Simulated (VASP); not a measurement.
A run of VASP 6.6.1:

INCAR

```
PREC = Accurate ; ENCUT = 400
EDIFF = 1E-6 ; ISMEAR = -1
SIGMA = 0.08 ; LREAL = False
LASPH = True ; NELM = 120
ALGO = Normal ; ISIF = 2
LWAVE = False ; LCHARG = False
LDIPOL = True ; IDIPOL = 3
DIPOL = 0.5 0.5 0.500 ; GGA = PE
NBANDS = 24 ; GGA_COMPAT = False
NELMDL = -8
```

Contents of KPOINTS:

```
Automatic mesh
0
Gamma
  9 9 1
```

POSCAR

```
Ta
1.0
    4.6945593018      0.0000000000      0.0000000000
   -2.3472796509      4.0656076149      0.0000000000
    0.0000000000      0.0000000000     12.0447000000
Ta
3
Direct
    0.1666666667      0.3333333333      0.4566309095
    0.5000000000      1.0000000000      0.5000005928
    0.8333333333      0.6666666667      0.5433690905
```

Potentials or basis: VASP PAW PBE potentials, release 64 (Ta_pv).

The run is started by

```sh
$ cat potpaw_PBE.64/Ta_pv/POTCAR > POTCAR
$ mpirun -np 1 vasp_std > vasp.out
```

Hardware: 1 thread of Intel Xeon 8481C (shared host).

Question: Estimate the wall time of this run.

Answer: Wall time 52 s on 1 thread of Intel Xeon 8481C, with other jobs on the host, peak memory 0.26 GiB. Counts: scf iterations 21, k points 12.
